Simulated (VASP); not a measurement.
A run of VASP 6.6.1:

INCAR

```
SYSTEM = P
PREC     = Accurate       ! precision mode
ENCUT    = 520            ! plane-wave cutoff, eV
EDIFF    = 1E-7           ! SCF threshold, eV
ISMEAR   = 0              ! smearing method
SIGMA    = 0.15           ! smearing width, eV
LREAL    = .False.        ! projectors in reciprocal space
LASPH    = .True.         ! aspherical terms in the spheres
NELM     = 60             ! most SCF steps
ALGO     = Normal         ! electronic algorithm
ISIF     = 2              ! what is computed and relaxed
LWAVE    = .False.        ! write WAVECAR
LCHARG   = .False.        ! write CHGCAR
GGA      = PE             ! functional
IVDW     = 12             ! dispersion correction
NBANDS   = 30             ! bands
```

Contents of KPOINTS:

```
Automatic mesh
0
Gamma
  12 12 12
  0 0 0
```

Contents of POSCAR:

```
P
1.0
    0.0000000000     -4.8145205296      0.0000000000
   -4.8145205296      0.0000000000      0.0000000000
    0.0000000000      0.0000000000     -4.8147372170
P
8
Direct
    0.5000000000      0.5000000000      0.4896152172
    0.5000000000      0.5000000000      0.0000000000
    0.0000000000      0.5000000000      0.5000000000
    0.0000000000      0.5000000000      0.0000000000
    0.5000000000      0.0000000000      0.5000000000
    0.5000000000      0.0000000000      0.0000000000
    0.0000000000      0.0000000000      0.5000000000
    0.0000000000      0.0000000000      0.0000000000
```

Potentials or basis: VASP PAW PBE potentials, release 64 (P).

Launch:

```console
$ cat potpaw_PBE.64/P/POTCAR > POTCAR
$ mpirun -np 1 vasp_std > vasp.out
```

Hardware: 1 thread of Intel(R) Xeon(R) 6975P-C (Granite Rapids), on a shared host.

Question: Estimate the wall time of this run.

Answer: Run time: 2.6 min on 1 thread of Intel(R) Xeon(R) 6975P-C (Granite Rapids), with other jobs on the host, peak memory 0.51 GiB. Counts: scf iterations 13, k points 196.
